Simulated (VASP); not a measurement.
Set up this calculation in VASP 6.6.1, as the native input.

```
Task                   : single point
Functional             : PBE
Dispersion             : D3(BJ)
Potentials or basis    : VASP PAW PBE potentials, release 64 (Hf_pv, Te)
Cutoff                 : 400 eV
k mesh                 : 9 × 9 × 1
Occupations            : gaussian, width 0.05 eV
Spin                   : no spin polarisation
Dipole correction      : yes
Further INCAR settings : ALGO = Normal; EDIFF = 1e-06; NBANDS = 18; NELMDL = -8
```

The structure of HfTe2 lies in POSCAR:

```
HfTe2
1.0
    3.8655175352      0.0000000000      0.0000000000
   -1.9327587676      3.3476363843      0.0000000000
    0.0000000000      0.0000000000     24.9182515698
Hf Te
1 2
Direct
    0.0000000000      0.0000000000      0.2550164033
    0.3333333333      0.6666666667      0.3294422870
    0.3333333333      0.6666666667      0.1805905197
```

One way to write it, as run:

INCAR

```
SYSTEM = HfTe2
  ALGO = Normal
  DIPOL = 0.5 0.5 0.255
  EDIFF = 1E-6
  ENCUT = 400
  GGA = PE
  GGA_COMPAT = .FALSE.
  IDIPOL = 3
  ISIF = 2
  ISMEAR = 0
  IVDW = 12
  LASPH = .TRUE.
  LCHARG = .FALSE.
  LDIPOL = .TRUE.
  LREAL = .FALSE.
  LWAVE = .FALSE.
  NBANDS = 18
  NELM = 120
  NELMDL = -8
  PREC = Accurate
  SIGMA = 0.05
```

KPOINTS

```
k-points
0
G
  9 9 1
  0 0 0
```

Potentials or basis: VASP PAW PBE potentials, release 64 (Hf_pv, Te).

Command:

```console
$ cat potpaw_PBE.64/Hf_pv/POTCAR potpaw_PBE.64/Te/POTCAR > POTCAR
$ mpirun -np 1 vasp_std > vasp.out
```

Results of the run:

The largest force is 0.025 eV/Å and the band gap on the k mesh is 0.25 eV (least direct gap 0.66 eV). The dispersion energy per atom is -0.305 eV.

Caveat: semilocal functionals underestimate gaps, and a narrow one can read as zero; spin-orbit coupling is left out, which moves the levels of the heavy elements.

Wall time 91 s on 1 thread of Intel Xeon 8481C, on a shared host, peak memory 0.38 GiB.
